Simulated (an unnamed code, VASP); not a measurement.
## Sn in VASP and in the unnamed code

File POSCAR:

```
Sn
1.0
   -1.8662320419      1.8662320419      1.8378122646
    1.8662320419     -1.8662320419      1.8378122646
    1.8662320419      1.8662320419     -1.8378122646
Sn
1
Direct
    0.0000000000      0.0000000000      0.0000000000
```

Contents of INCAR.step1:

```
PREC = Accurate
ENCUT = 520
ISMEAR = 0
SIGMA = 0.15
LREAL = False
LASPH = True
NELM = 100
NBANDS = 13
GGA = PE
ALGO = Normal
EDIFF = 1E-4
LWAVE = True
LCHARG = False
```

INCAR.step2

```
PREC = Accurate
ENCUT = 520
EDIFF = 1E-6
ISMEAR = 0
SIGMA = 0.15
LREAL = False
LASPH = True
NELM = 100
ALGO = Normal
ISIF = 2
LWAVE = False
LCHARG = False
METAGGA = R2SCAN
LMIXTAU = True
NBANDS = 13
ISTART = 1
```

Contents of KPOINTS:

```
Automatic mesh
0
Gamma
  18 18 18
```

Input for the unnamed code:

```yaml
crystal:
  lattice:
    - [-1.8662320419, 1.8662320419, 1.8378122646]
    - [1.8662320419, -1.8662320419, 1.8378122646]
    - [1.8662320419, 1.8662320419, -1.8378122646]
  atoms:
    - { symbol: Sn, position: [0.0, 0.0, 0.0] }
basis:
  ecutwfc: 500
kpoints:
  mp_grid: { grid: [18, 18, 18] }
hamiltonian:
  xc: r2scan
scf:
  occupations: { method: gaussian, width: 0.15 }
output:
  forces: true
  stress: true
  eigenvalues: true
```

Change from the starting cell: strain -0.015 along x and y, -0.030 along z, atoms carried along.

Alike in both runs: task single point; functional r2SCAN; k mesh 18 × 18 × 18; occupations gaussian, width 0.15 eV; no spin polarisation.

|  | VASP | unnamed code |
| --- | --- | --- |
| version | VASP 6.6.1 | unnamed code |
| potentials or method | VASP PAW PBE potentials, release 64 (Sn_d) | scalar-relativistic, plane waves, PAW |
| plane-wave cutoff (eV) | 520 | 500 |
| valence electrons in the cell | 14 | 14 |

|  | VASP | unnamed code | unnamed code less VASP |
| --- | --- | --- | --- |
| gap on the k mesh at the Fermi level (eV) | none | none | - |
| pressure (GPa) | 3.1 | 3.1 | -0.03 |
| traceless stress, the component that is largest in VASP (GPa) | -0.51 | -0.51 | -0.001 |

VASP's potentials were made for PBE, not for r2SCAN. A gap of «none» marks a metal or a gap that the smearing closes.

How long it took:

|  | VASP | unnamed code |
| --- | --- | --- |
| wall time | not given | 16 s |
| run on | 1 core | 1 thread |
| processor | AMD EPYC 7R43 (Zen 3) | AMD EPYC (Zen 3) |
| launch command | `mpirun -np 1 vasp_std > vasp.out` | `dft run input.yaml --threads 1 --pin off --max-ram 2560MiB --backend cpu --events-out ev --progress --plain --runs-dir out` |

Each run was timed once on a shared host, so it is rough. A time includes anything else that the run computed. The unnamed code was a development build.
